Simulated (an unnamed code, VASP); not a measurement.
## La in VASP and in the unnamed code

INCAR

```
PREC = Accurate ; ENCUT = 520
EDIFF = 1E-7 ; ISMEAR = -1
SIGMA = 0.05 ; LREAL = F
LASPH = T ; NELM = 80
ALGO = Normal ; ISIF = 2
LWAVE = F ; LCHARG = F
GGA = PE ; NBANDS = 18
```

File KPOINTS:

```
regular mesh
0
Gamma
  11 11 6
```

Contents of POSCAR:

```
La
1.0
    3.6864304128      0.0000000000      0.0000000000
   -1.8432152063      3.1925423867      0.0000000000
    0.0000000000      0.0000000000      5.9670987650
La
2
Direct
    0.3333333333      0.6666666667      0.2500000000
    0.6666666667      0.3333333333      0.7500000000
```

Input for the unnamed code:

```yaml
crystal:
  lattice:
    - [3.6864304128, 0.0, 0.0]
    - [-1.8432152063, 3.1925423867, 0.0]
    - [0.0, 0.0, 5.967098765]
  atoms:
    - { symbol: La, position: [0.3333333333, 0.6666666667, 0.25] }
    - { symbol: La, position: [0.6666666667, 0.3333333333, 0.75] }
kpoints:
  mp_grid: { grid: [11, 11, 6] }
scf:
  occupations: { method: fermi_dirac, width: 0.05 }
hamiltonian:
  xc: pbe
  pseudopotentials: { kind: all_electron, lapw: { basis_error: 0.00025 } }
output:
  forces: true
  stress: true
  eigenvalues: true
```

Change from the starting cell: volume scaled by 0.95.

Alike in both runs: task single point; functional PBE; k mesh 11 × 11 × 6; occupations fermi-dirac, width 0.05 eV; no spin polarisation.

|  | VASP | unnamed code |
| --- | --- | --- |
| version | VASP 6.6.1 | unnamed code |
| potentials or method | VASP PAW PBE potentials, release 64 (La), cutoff 520 eV | all-electron LAPW, scalar-relativistic |

```csv
,VASP,unnamed code,unnamed code less VASP
pressure (GPa),2.0,1.9,-0.08
```

The unnamed code ran all-electron here, and VASP with PAW potentials.

Neither program's run includes spin-orbit coupling.

Cost of the runs:

|  | VASP | unnamed code |
| --- | --- | --- |
| wall time | not given | 21 s |
| run on | 1 core | 1 thread |
| processor | Intel Xeon Platinum 8375C (Ice Lake) | Arm Neoverse V1 |
| launch command | `mpirun -np 1 vasp_std > vasp.out` | `dft run input.yaml --threads 1 --pin off --max-ram 2048MiB --backend cpu --events-out ev --progress --plain --runs-dir out` |

Each time is that of a single run on a shared host, so it is rough. A time includes anything else that the run computed. The unnamed code was a development build.
